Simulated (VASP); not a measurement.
# TiH in VASP: a series of runs, part 2 of 2

VASP 6.6.1. The steps go on from the part before.

## Step 4: Single point, LDA (atoms displaced along a vibrational mode, the cell strained)

File INCAR:

```
SYSTEM = TiH
PREC = Accurate ; ENCUT = 520
EDIFF = 1E-6 ; ISMEAR = 0
SIGMA = 0.15 ; LREAL = .FALSE.
LASPH = .TRUE. ; NELM = 100
ALGO = Normal ; ISIF = 2
LWAVE = .FALSE. ; LCHARG = .TRUE.
GGA = CA ; LELF = .TRUE.
LVHAR = .TRUE. ; NBANDS = 14
```

File KPOINTS:

```
regular mesh
0
G
  18 18 18
  0 0 0
```

File POSCAR:

```
TiH
1.0
    0.0000000000      2.0516219871      2.0516219871
    2.1952355262      0.0000000000      2.0516219871
    2.1952355262      2.0516219871      0.0000000000
Ti H
1 1
Direct
   -0.0003818299      0.0003818299      0.0003818299
    0.5181319952      0.4818680048      0.4818680048
```

Potentials or basis: VASP PAW LDA potentials, release 64 (Ti_sv, H).

Run with:

```console
$ cat potpaw_LDA.64/Ti_sv/POTCAR potpaw_LDA.64/H/POTCAR > POTCAR
$ mpirun -np 1 vasp_std > vasp.out
```

OUTCAR:

```text
SYSTEM = TiH
   PREC = Accurate
   ENCUT = 520
   EDIFF = 1E-6
   ISMEAR = 0
   LREAL = .FALSE.
   LASPH = .TRUE.
   NELM = 100
   ISIF = 2
   GGA = CA

 ion  position               nearest neighbor table
   1  1.000  0.000  0.000-
   2  0.518  0.482  0.482-

  LATTYP: Found a body centered tetragonal cell.
 ALAT       =     2.9014316390
 C/A-ratio  =     1.5132085117

  Lattice vectors:

 A1 = (   2.1952355262,   0.0000000000,   2.0516219871)
 A2 = (   2.1952355262,   0.0000000000,  -2.0516219871)
[... 593 lines left out ...]

------------------------ aborting loop because EDIFF is reached ----------------------------------------

  FORCE on cell =-STRESS in cart. coord.  units (eV):
  Direction    XX          YY          ZZ          XY          YZ          ZX
  --------------------------------------------------------------------------------------
  -------------------------------------------------------------------------------------
  Total       -0.9421340     -1.1301867     -1.1301867     -0.0000000      0.0000000     -0.0000000
  in kB      -81.6803200    -97.9839565    -97.9839565     -0.0000000      0.0000000     -0.0000000
  external PRESSURE =     -92.5494110 kB  Pullay stress =       0.0000000 kB

 VOLUME and BASIS-vectors are now :
 -----------------------------------------------------------------------------
  energy-cutoff  :      520.00
  volume of cell :       18.48
      direct lattice vectors                 reciprocal lattice vectors
     0.000000000  2.051621987  2.051621987    -0.227765993  0.243709613  0.243709613
     2.195235526  0.000000000  2.051621987     0.227765993 -0.243709613  0.243709613
     2.195235526  2.051621987  0.000000000     0.227765993  0.243709613 -0.243709613

 POSITION                                       TOTAL-FORCE (eV/Angst)
 -----------------------------------------------------------------------------------
      0.00168      2.05162      2.05162        -0.055547      0.000000      0.000000
      2.11563      2.05162      2.05162         0.055547      0.000000      0.000000
 -----------------------------------------------------------------------------------
    total drift:                                0.000007     -0.000000     -0.000000

  FREE ENERGIE OF THE ION-ELECTRON SYSTEM (eV)
  ---------------------------------------------------
  free  energy   TOTEN  =       -12.8687245689 eV

  energy  without entropy=      -12.8458758846  energy(sigma->0) =      -12.85730023
```

OSZICAR:

```text
N       E                     dE             d eps       ncg     rms          rms(c)
DAV:   1     0.915756851605E+02    0.91576E+02   -0.64217E+03 13530   0.105E+03
DAV:   2    -0.100578071785E+02   -0.10163E+03   -0.97841E+02 14058   0.289E+02
DAV:   3    -0.143776246955E+02   -0.43198E+01   -0.42719E+01 17250   0.606E+01
DAV:   4    -0.144701302839E+02   -0.92506E-01   -0.92393E-01 15448   0.798E+00
DAV:   5    -0.144722864203E+02   -0.21561E-02   -0.21560E-02 15704   0.110E+00    0.105E+01
DAV:   6    -0.129073372360E+02    0.15649E+01   -0.20515E+00 15132   0.235E+01    0.224E+00
DAV:   7    -0.128711687398E+02    0.36168E-01   -0.14889E-01 15778   0.302E+00    0.125E+00
DAV:   8    -0.128680992600E+02    0.30695E-02   -0.34656E-02 14652   0.226E+00    0.321E-01
DAV:   9    -0.128687075144E+02   -0.60825E-03   -0.27658E-03 16534   0.537E-01    0.107E-01
DAV:  10    -0.128687278871E+02   -0.20373E-04   -0.18791E-04 14186   0.178E-01    0.473E-02
DAV:  11    -0.128687258988E+02    0.19883E-05   -0.43486E-05 14580   0.688E-02    0.114E-02
DAV:  12    -0.128687245586E+02    0.13403E-05   -0.22945E-06 16038   0.215E-02    0.412E-03
DAV:  13    -0.128687245689E+02   -0.10380E-07   -0.32418E-07  7656   0.759E-03
   1 F= -.12868725E+02 E0= -.12857300E+02  d E =-.228487E-01
```

stdout:

```text
POSCAR found type information on POSCAR TiH
 POSCAR found :  2 types and       2 ions
 scaLAPACK will be used
 LDA part: xc-table for (Slater(with rela. corr.)+CA(PZ))
 , standard interpolation
 POSCAR, INCAR and KPOINTS ok, starting setup
 FFT: planning ... GRIDC
 FFT: planning ... GRID_SOFT
 FFT: planning ... GRID
 WAVECAR not read
 entering main loop
```

Run time: 39 s. Hardware: 1 thread of Intel Xeon 6975P-C (Granite Rapids), shared host; peak memory 0.23 GiB.

What came out:

- Free energy: -12.8687 eV
- Pressure: -9.3 GPa
- Largest force: 0.056 eV/Å
- Band gap on the k mesh: zero (an odd number of electrons rules out a gap without spin polarisation)

Forces on the atoms (eV/Å):
```
Ti  -0.056  0.000  0.000
H    0.056  0.000  0.000
```

Stress tensor (GPa, compression positive):
```
-8.17  0.00  0.00
 0.00 -9.80  0.00
 0.00  0.00 -9.80
```

Caveat: the cell differs from its parent crystal (atoms displaced along a vibrational mode, the cell strained); the cell stands under tension; an odd number of electrons without spin polarisation forces a metal; a magnetic or distorted state may lie lower.

## Step 5: Single point, LDA

File INCAR:

```
  PREC = Accurate
  ENCUT = 520
  EDIFF = 1E-6
  ISMEAR = 0
  SIGMA = 0.15
  LREAL = F
  LASPH = T
  NELM = 100
  ALGO = Normal
  ISIF = 2
  LWAVE = F
  LCHARG = F
  NBANDS = 14
```

File KPOINTS:

```
Automatic mesh
0
Gamma
  18 18 18
```

File POSCAR:

```
TiH
1.0
    0.0000000000      2.0516219871      2.0516219871
    2.1952355262      0.0000000000      2.0516219871
    2.1952355262      2.0516219871      0.0000000000
Ti H
1 1
Direct
    0.0000000000      0.0000000000      0.0000000000
    0.5000000000      0.5000000000      0.5000000000
```

Run with:

```console
$ cat potpaw_LDA.64/Ti_sv/POTCAR potpaw_LDA.64/H/POTCAR > POTCAR
$ mpirun -np 1 vasp_std > vasp.out
```

Wall time 36 s (1 thread of Intel Xeon 6975P-C (Granite Rapids), shared host); peak memory 0.23 GiB.

The run converged. Its results:

```
Free energy            : -12.8708 eV
Pressure               : -9.4 GPa
Band gap on the k mesh : zero (an odd number of electrons rules out a gap without spin polarisation)
```

Stress tensor (GPa, compression positive):
```
-8.97  0.00  0.00
 0.00 -9.60  0.00
 0.00  0.00 -9.60
```

Levels at points of the mesh, in eV from the Fermi level:
| k point | band 4 | band 5 | band 6 | band 7 | band 8 | band 9 | band 10 | band 11 |
| --- | --- | --- | --- | --- | --- | --- | --- | --- |
| (0.00, 0.00, 0.00) | -32.34 | -9.32 | 0.30 | 0.87 | 0.87 | 1.72 | 2.34 | 10.74 |
| (0.50, 0.00, 0.00) | -32.41 | -4.88 | -3.05 | 0.00 | 0.50 | 3.10 | 3.34 | 7.08 |
| (0.50, 0.50, 0.00) | -32.53 | -6.66 | -1.81 | 2.05 | 3.08 | 3.37 | 3.78 | 6.87 |
| (0.00, 0.50, 0.50) | -32.53 | -6.75 | -1.75 | 0.94 | 3.12 | 3.56 | 3.56 | 6.18 |

Caveat: the cell stands under tension; an odd number of electrons without spin polarisation forces a metal; a magnetic or distorted state may lie lower.

## Step 6: Overview

```csv
cell,gap on the mesh (eV),pressure (GPa),largest force (eV/Å)
"as given, atomic positions A",none,-9.1,0.10
"as given, atomic positions B",none,-9.4,0.03
"as given, atomic positions C",none,-9.3,0.06
"as given, atomic positions D",none,-9.4,-
```

Alike in all rows: task single point; level LDA; potentials or basis VASP PAW LDA potentials, release 64 (Ti_sv, H); no spin polarisation; k mesh 18 × 18 × 18; cutoff (eV) 520; smearing gaussian 0.15 eV.

Caveats: the cell stands under tension; an odd number of electrons without spin polarisation forces a metal; a magnetic or distorted state may lie lower.

Absolute energies hang on the potentials; compare differences alone.
